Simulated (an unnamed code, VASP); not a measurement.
# Two plane-wave programs on Mn

```xyz
2
Lattice="0.0000 2.3454 2.3454 2.3454 0.0000 2.3454 2.3454 2.3454 0.0000" Properties=species:S:1:pos:R:3 pbc="T T T"
Mn    0.5864    0.5864    0.5864
Mn    4.1045    4.1045    4.1045
```

Alike in both runs: task single point; functional r2SCAN; k mesh 13 × 13 × 13; occupations fermi-dirac, width 0.1 eV; no spin polarisation.

|  | VASP | unnamed code |
| --- | --- | --- |
| version | VASP 6.6.1 | unnamed code |
| potentials or method | VASP PAW PBE potentials, release 64 (Mn_sv) | plane waves (500 eV) with PAW, scalar-relativistic |
| plane-wave cutoff (eV) | 750 | 500 |
| valence electrons in the cell | 30 | 30 |

The unnamed code gave:

| Item | Value |
| --- | --- |
| pressure (GPa) | 26.6 |

Problem. Estimate VASP's values.

Solution. Pressure (GPa): 26.4.

VASP's potentials were made for PBE, not for r2SCAN.

Run times:

- unnamed code: 9.9 s of wall time on 1 thread of an Intel Xeon Platinum 8259CL (Skylake/Cascade Lake), started by `dft run input.yaml --threads 1 --pin off --max-ram 3584MiB --backend cpu --events-out ev --progress --plain --runs-dir out`.

Each time is that of a single run on a shared host, so it is rough. A run may also have computed things that aren't shown. The unnamed code was a development build. These times show the scale of the cost.
